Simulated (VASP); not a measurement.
Input of a VASP 6.6.1 run:

The input INCAR:

```
SYSTEM = Ta
PREC = Accurate
ENCUT = 520
EDIFF = 1E-8
ISMEAR = -1
SIGMA = 0.03
LREAL = .FALSE.
LASPH = .TRUE.
NELM = 60
ALGO = Normal
ISIF = 2
LWAVE = .FALSE.
LCHARG = .FALSE.
GGA = PE
LEFG = .TRUE.
NBANDS = 12
```

KPOINTS

```
regular mesh
0
G
  13 13 13
  0 0 0
```

File POSCAR:

```
Ta
1.0
    2.7417253375      0.0000000000      0.0000000000
    0.0000000000      2.7417253375      0.0000000000
    0.0000000000      0.0000000000      2.7417253375
Ta
1
Direct
    0.0000000000      0.0000000000      0.0000000000
```

Potentials or basis: VASP PAW PBE potentials, release 64 (Ta_pv).

Run with:

```bash
$ cat potpaw_PBE.64/Ta_pv/POTCAR > POTCAR
$ mpirun -np 1 vasp_std > vasp.out
```

(1) What does it give for the pressure?

## Answers

(1) 0.1 GPa.

Caveat: without QUAD_EFG the Cq values of the log hold for a quadrupole moment of 1 mb, not for the nuclei.

Cost: the VASP run behind this took 11 s (wall time) on one MPI rank of Intel Xeon Platinum 8488C (Sapphire Rapids). The host was shared, so the time is rough.
